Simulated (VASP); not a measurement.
# Mg16O17 (a cell with a defect) in VASP: single point with LDA

Aim: the single point of Mg16O17 (a cell with a defect) with LDA.

All numbers are computed with VASP 6.6.1; they aren't measurements. Logs are shortened: lines on timing, memory, paths and dates and some standing lists are left out, and cuts for length are marked.

### 1 The cell of the first run

The cell holds a defect, 33 atoms: a = 7.369 Å, b = 7.369 Å, c = 7.369 Å, α = 109.47°, β = 109.47°, γ = 109.47°.

### 2 Single point, LDA

INCAR reads:

```
SYSTEM = Mg16O17
PREC     = Accurate       ! precision mode
ENCUT    = 520            ! plane-wave cutoff, eV
EDIFF    = 1E-6           ! SCF threshold, eV
ISMEAR   = -1             ! smearing method
SIGMA    = 0.01           ! smearing width, eV
LREAL    = Auto         
LASPH    = .TRUE.         ! aspherical terms in the spheres
NELM     = 120            ! most SCF steps
ALGO     = Normal         ! electronic algorithm
ISIF     = 2              ! what is computed and relaxed
LWAVE    = .FALSE.        ! write WAVECAR
LCHARG   = .FALSE.        ! write CHGCAR
NBANDS   = 89             ! bands
GGA_COMPAT= .FALSE.
```

KPOINTS reads:

```
Automatic mesh
0
Gamma
  1 1 1
  0.25 0.25 0.25
```

POSCAR reads:

```
Mg16O17
1.0
   -4.2543812300      4.2543812300      4.2543812300
    4.2543812300     -4.2543812300      4.2543812300
    4.2543812300      4.2543812300     -4.2543812300
Mg O
16 17
Direct
   -0.0092627500      0.0145645000      0.0150696600
   -0.0080274500      0.2496962600      0.7502060100
   -0.0066597600      0.4848054100      0.4852911400
   -0.0079501100      0.7496686800      0.2501885900
    0.2582053600      0.0145436700      0.7502124100
    0.2417829900      0.2490007100      0.4999745500
    0.2417281600      0.4993507100      0.2494303200
    0.2582349500      0.7497000600      0.0151248200
    0.4919971600     -0.0000624800      0.4997384400
    0.4920512500      0.2496597600      0.2502001000
    0.4920343300      0.4992629500      0.0004740400
    0.4920612200      0.7496713800      0.7501972100
    0.7425280600      0.0001206500      0.2509723700
    0.7424199800      0.2503698400      0.0006313100
    0.7258910200      0.4850259000      0.7502032600
    0.7258577300      0.7496772900      0.4852805000
   -0.0079561700     -0.0016311400      0.5014918300
   -0.0080258300      0.2496237200      0.2501372200
   -0.0078822800      0.5010439900     -0.0011042500
    0.0893477000      0.7496032200      0.7502143400
    0.2407564200     -0.0016506400      0.2475769300
    0.2407442100      0.2470677300     -0.0010987200
    0.2483890200      0.4903000900      0.7502003600
    0.2483852600      0.7496692800      0.4907233400
    0.5078477900      0.0091511000      0.0096616900
    0.4919585000      0.2498311000      0.7501968700
    0.4762380500      0.4902884900      0.4908600300
    0.4920537900      0.7496818600      0.2502430300
    0.7355585400      0.0090828500      0.7501935300
    0.7434237300      0.2523518100      0.5015112000
    0.7433496500      0.5009788700      0.2528013700
    0.7356111300      0.7496651700      0.0095556700
    0.8949758000      0.7497940600      0.7501877100
```

Potentials or basis: VASP PAW LDA potentials, release 64 (Mg, O).

The run is started by

```console
cat potpaw_LDA.64/Mg/POTCAR potpaw_LDA.64/O/POTCAR > POTCAR
mpirun -np 1 vasp_std > vasp.out
```

OUTCAR:

```text
SYSTEM = Mg16O17
   PREC = Accurate
   ENCUT = 520
   EDIFF = 1E-6
   ISMEAR = -1
   LREAL = Auto
   LASPH = .TRUE.
   NELM = 120
   ISIF = 2

 ion  position               nearest neighbor table
   1  0.991  0.015  0.015-  33 1.93  18 1.99  22 2.13  21 2.13  32 2.19  29 2.19  20 2.74  13 2.91
                            14 2.91   7 2.92   6 2.92  12 3.00   2 3.01   4 3.01  10 3.02  15 3.19
   2  0.992  0.250  0.750-  29 2.12  23 2.12  19 2.13  30 2.13  22 2.13  17 2.13   7 3.00  13 3.00
                             9 3.01  14 3.01   6 3.01  11 3.01   1 3.01   8 3.01  16 3.01   3 3.01
   3  0.993  0.485  0.485-  20 1.93  18 2.00  30 2.13  31 2.13  23 2.19  24 2.19  33 2.74   7 2.91
                             6 2.91  14 2.92  13 2.92  12 3.00   4 3.01   2 3.01  10 3.02   5 3.19
   4  0.992  0.750  0.250-  24 2.12  32 2.12  19 2.13  21 2.13  31 2.13  17 2.13  14 3.00   6 3.00
                             9 3.01  13 3.01   7 3.01  11 3.01   3 3.01  15 3.01   1 3.01   5 3.01
   5  0.258  0.015  0.750-  20 1.93  26 2.00  22 2.13  17 2.13  25 2.19  24 2.19  33 2.74  14 2.91
                             9 2.91   6 2.92  11 2.92  12 3.00  10 3.01   4 3.01   2 3.02   3 3.19
   6  0.242  0.249  0.500-  27 2.06  23 2.06  26 2.13  18 2.13  17 2.14  21 2.14  15 2.91   3 2.91
                             5 2.92   1 2.92  13 3.00   9 3.00   4 3.00   2 3.01  10 3.01  11 3.01
   7  0.242  0.499  0.249-  24 2.06  27 2.06  28 2.13  18 2.13  22 2.14  19 2.14  16 2.91   3 2.91
                             8 2.92   1 2.92   2 3.00  11 3.00  14 3.00   4 3.01  10 3.01   9 3.01
   8  0.258  0.750  0.015-  20 1.93  28 2.00  19 2.13  21 2.13  23 2.19  25 2.19  33 2.74  11 2.91
                            13 2.92   9 2.92   7 2.92  12 3.00  10 3.01   2 3.01   4 3.02   5 3.19
   9  0.492  1.000  0.500-  24 2.06  29 2.06  28 2.13  26 2.13  21 2.13  30 2.14  16 2.91   5 2.91
                             8 2.92  15 2.92  10 3.00   6 3.00  13 3.00   4 3.01   2 3.01   7 3.01
  10  0.492  0.250  0.250-  25 2.12  27 2.12  21 2.13  30 2.13  22 2.13  31 2.13   9 3.00  11 3.00
                            14 3.01   7 3.01  13 3.01   6 3.01   8 3.01   5 3.01  15 3.01  16 3.01
  11  0.492  0.499  0.000-  32 2.06  23 2.06  26 2.13  28 2.13  22 2.14  31 2.14  15 2.91   8 2.91
                             5 2.92  16 2.92   7 3.00  14 3.00  10 3.00   4 3.01   2 3.01   6 3.01
  12  0.492  0.750  0.750-  27 2.14  32 2.14  29 2.14  23 2.14  24 2.14  25 2.14  15 3.00   1 3.00
                            16 3.00   3 3.00   5 3.00   8 3.00   6 3.01  11 3.01  14 3.01   9 3.01
  13  0.743  0.000  0.251-  32 2.06  25 2.06  18 2.13  28 2.13  17 2.13  30 2.14   1 2.91   8 2.92
                             3 2.92  16 2.92   2 3.00   6 3.00   9 3.00   4 3.01  10 3.01  14 3.01
  14  0.742  0.250  0.001-  25 2.06  29 2.06  18 2.13  26 2.13  31 2.14  19 2.14   1 2.91   5 2.91
                             3 2.92  15 2.92  11 3.00   4 3.00   7 3.00  10 3.01   2 3.01  13 3.01
  15  0.726  0.485  0.750-  33 1.93  26 2.00  30 2.13  19 2.13  27 2.19  32 2.19  20 2.74   6 2.91
                            11 2.91  14 2.92   9 2.92  12 3.00   4 3.01  10 3.01   2 3.02   1 3.19
  16  0.726  0.750  0.485-  33 1.93  28 1.99  17 2.13  31 2.13  27 2.19  29 2.19  20 2.74   9 2.91
                             7 2.91  13 2.92  11 2.92  12 3.00   2 3.01  10 3.01   4 3.02  15 3.19
  17  0.992  0.998  0.501-  16 2.13   5 2.13   4 2.13   2 2.13  13 2.13   6 2.14
  18  0.992  0.250  0.250-   1 1.99   3 2.00  13 2.13  14 2.13   7 2.13   6 2.13
  19  0.992  0.501  0.999-   8 2.13   2 2.13   4 2.13  15 2.13   7 2.14  14 2.14
  20  0.089  0.750  0.750-  33 1.43   8 1.93   3 1.93   5 1.93  15 2.74   1 2.74  16 2.74
  21  0.241  0.998  0.248-   8 2.13   1 2.13  10 2.13   4 2.13   9 2.13   6 2.14
[... 214 lines left out ...]
   IVDW    =     0    specifies the selected vdW correction
   LEPSILON=     F    determine dielectric tensor
   LRPA    =     F    only Hartree local field effects (RPA)
 non-spin polarized calculation
  energy-cutoff  :      520.00
  volume of cell :      308.01
 maximum number of plane-waves:      8280
 NGX is ok and might be reduce to    54

 number of electron     134.0000032 magnetization

 Free energy of the ion-electron system (eV)
  ---------------------------------------------------
  ext. energy  EPLUGINS =         0.00000000
  ---------------------------------------------------
  free energy    TOTEN  =      -218.15259003 eV

  energy without entropy =     -218.15259003  energy(sigma->0) =     -218.15259003

 E-fermi :   3.3888     XC(G=0): -11.5731

 val. band max:        3.0823939359   @ k =   0.2500   0.2500   0.2500
 cond. band min:       8.3353829031   @ k =   0.2500   0.2500   0.2500
 fundamental gap:      5.2529889671
 Fermi energy:         3.3888066355

 k-point     1 :       0.2500    0.2500    0.2500
  band No.  band energies     occupation
      1     -18.1887      2.00000
      2     -13.5782      2.00000
      3     -13.5770      2.00000
      4     -13.5668      2.00000
      5     -13.1043      2.00000
      6     -12.8634      2.00000
[... 71 lines left out ...]
     78      12.1257      0.00000
     79      12.2386      0.00000
 [bands above 79 left out]

------------------------ aborting loop because EDIFF is reached ----------------------------------------

  FORCE on cell =-STRESS in cart. coord.  units (eV):
  Direction    XX          YY          ZZ          XY          YZ          ZX
  --------------------------------------------------------------------------------------
  -------------------------------------------------------------------------------------
  Total      -10.0577493    -10.0613751    -10.0698695     -2.9979442      2.9995497     -3.0022494
  in kB      -52.3169222    -52.3357821    -52.3799674    -15.5942653     15.6026167    -15.6166598
  external PRESSURE =     -52.3442239 kB  Pullay stress =       0.0000000 kB

 VOLUME and BASIS-vectors are now :
 -----------------------------------------------------------------------------
  energy-cutoff  :      520.00
  volume of cell :      308.01
      direct lattice vectors                 reciprocal lattice vectors
    -4.254381230  4.254381230  4.254381230     0.000000000  0.117525904  0.117525904
     4.254381230 -4.254381230  4.254381230     0.117525904  0.000000000  0.117525904
     4.254381230  4.254381230 -4.254381230     0.117525904  0.117525904  0.000000000

 POSITION                                       TOTAL-FORCE (eV/Angst)
 -----------------------------------------------------------------------------------
     -4.08890      4.21712      4.21282        -0.034191     -0.027063     -0.027781
      0.03374      6.34959      2.09087        -0.001144      0.000856      0.004270
     -0.09889      4.22811      4.22398         0.032146      0.032024      0.029713
      0.03322      2.09558      6.34554        -0.000735      0.000737      0.000613
      2.15506      4.22832     -2.03131        -0.030082      0.029878     -0.032412
      2.15779      2.09638     -0.03910         0.030529     -0.006375      0.031896
[... 25 lines left out ...]
      0.10044     -0.01914      6.27828         0.017825      0.008331     -0.013134
      2.57393      3.80924      3.80589        -0.024441      0.022007      0.028898
 -----------------------------------------------------------------------------------
    total drift:                                0.013361     -0.019860     -0.011001

  FREE ENERGIE OF THE ION-ELECTRON SYSTEM (eV)
  ---------------------------------------------------
  free  energy   TOTEN  =      -218.1525900344 eV

  energy  without entropy=     -218.1525900344  energy(sigma->0) =     -218.15259003
```

stdout:

```text
POSCAR found type information on POSCAR MgO
 POSCAR found :  2 types and      33 ions
 scaLAPACK will be used
 LDA part: xc-table for (Slater(with rela. corr.)+CA(PZ))
 , standard interpolation
 POSCAR, INCAR and KPOINTS ok, starting setup
 FFT: planning ... GRIDC
 FFT: planning ... GRID_SOFT
 FFT: planning ... GRID
 WAVECAR not read
 entering main loop
```

It took 50 s on 1 thread of Intel Xeon (Emerald Rapids), shared host; peak memory 0.33 GiB.

What came out:

```yaml
Free_energy: -218.1526 eV
Pressure: -5.2 GPa
Largest_force: 0.056 eV/Å
Band_gap_on_the_k_mesh: 5.25 eV
```

Forces on the atoms (eV/Å):
```
Mg  -0.034 -0.027 -0.028
Mg  -0.001  0.001  0.004
Mg   0.032  0.032  0.030
Mg  -0.001  0.001  0.001
Mg  -0.030  0.030 -0.032
Mg   0.031 -0.006  0.032
Mg   0.033  0.035 -0.005
Mg  -0.032 -0.032  0.031
Mg   0.009  0.033 -0.028
Mg   0.000  0.001  0.000
Mg   0.004 -0.032  0.031
Mg   0.003 -0.003 -0.002
Mg  -0.033 -0.035 -0.004
Mg  -0.032 -0.007 -0.027
Mg   0.022 -0.023  0.023
Mg   0.029  0.038 -0.029
O    0.003 -0.010  0.008
O    0.003  0.002  0.002
O    0.003  0.008 -0.017
O    0.034 -0.035 -0.026
O    0.013  0.008 -0.003
O    0.012 -0.002  0.007
O   -0.021  0.021  0.000
O   -0.019  0.001  0.020
O   -0.002  0.019  0.019
O   -0.008  0.008 -0.003
O   -0.009 -0.020 -0.013
O   -0.002 -0.003  0.001
O    0.016 -0.016  0.010
O   -0.008 -0.003 -0.017
O   -0.009 -0.010 -0.002
O    0.018  0.008 -0.013
O   -0.024  0.022  0.029
```

Levels at points of the mesh, in eV from the valence-band top:
```
           k point  band 63  band 64  band 65  band 66  band 67  band 68  band 69  band 70  band 71  band 72
(0.25, 0.25, 0.25)    -0.53    -0.52    -0.52     0.00     0.00     5.25     6.50     6.50     6.65     7.00
```

Caveat: the k points lie up to 1.04 Å⁻¹ apart.
